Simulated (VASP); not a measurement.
Here is a VASP 6.6.1 calculation.

INCAR

```
SYSTEM = MgO
PREC = Accurate
ENCUT = 520
EDIFF = 1E-7
ISMEAR = 0
SIGMA = 0.05
LREAL = .FALSE.
LASPH = .TRUE.
NELM = 100
ALGO = Normal
ISIF = 2
LWAVE = .FALSE.
LCHARG = .FALSE.
GGA = PE
NBANDS = 36
```

KPOINTS

```
regular mesh
0
G
  4 4 4
  0 0 0
```

Contents of POSCAR:

```
MgO
1.0
    5.6335409551      0.0000000000      0.0000000000
    0.0000000000      5.6335409551      0.0000000000
    0.0000000000      0.0000000000      5.6335409551
Mg O
6 6
Direct
    0.2500000000     -0.0051258624      0.5000000000
    0.0000000000      0.5055246326      0.2500000000
    0.5000000000      0.7449942673      0.0000000000
    0.7500000000     -0.0051258624      0.5000000000
    0.0000000000      0.5055246326      0.7500000000
    0.5000000000      0.2449942673      0.0000000000
    0.2500000000      0.5085556425      0.0000000000
    0.5000000000      0.0002078193      0.2500000000
    0.0000000000      0.7482352396      0.5000000000
    0.7500000000      0.5085556425      0.0000000000
    0.5000000000      0.0002078193      0.7500000000
    0.0000000000      0.2482352396      0.5000000000
```

Potentials or basis: VASP PAW PBE potentials, release 64 (Mg, O).

Launch:

```console
$ cat potpaw_PBE.64/Mg/POTCAR potpaw_PBE.64/O/POTCAR > POTCAR
$ mpirun -np 1 vasp_std > vasp.out
```

Q: Estimate the largest force.

A: 0.680 eV/Å.

Q: What does it give for the pressure?

A: -0.2 GPa.

Q: What does it give for the band gap on the k mesh?

A: 2.89 eV.

Forces in eV/Å, atoms in the order of the input:
```
Mg   0.010  0.318  0.000
Mg   0.000 -0.367 -0.029
Mg   0.000  0.680  0.000
Mg  -0.010  0.318  0.000
Mg   0.000 -0.367  0.029
Mg   0.000  0.558  0.000
O   -0.084 -0.533  0.000
O    0.000 -0.180  0.015
O    0.000  0.157  0.000
O    0.084 -0.533  0.000
O    0.000 -0.180 -0.015
O    0.000  0.131  0.000
```

Caveat: the cell differs from its parent crystal (atoms displaced along several vibrational modes).

The PBE single point behind this (12 atoms in its input) took 94 s of wall time on one MPI rank of Intel Xeon 6975P-C (Granite Rapids). The host was shared with other jobs.
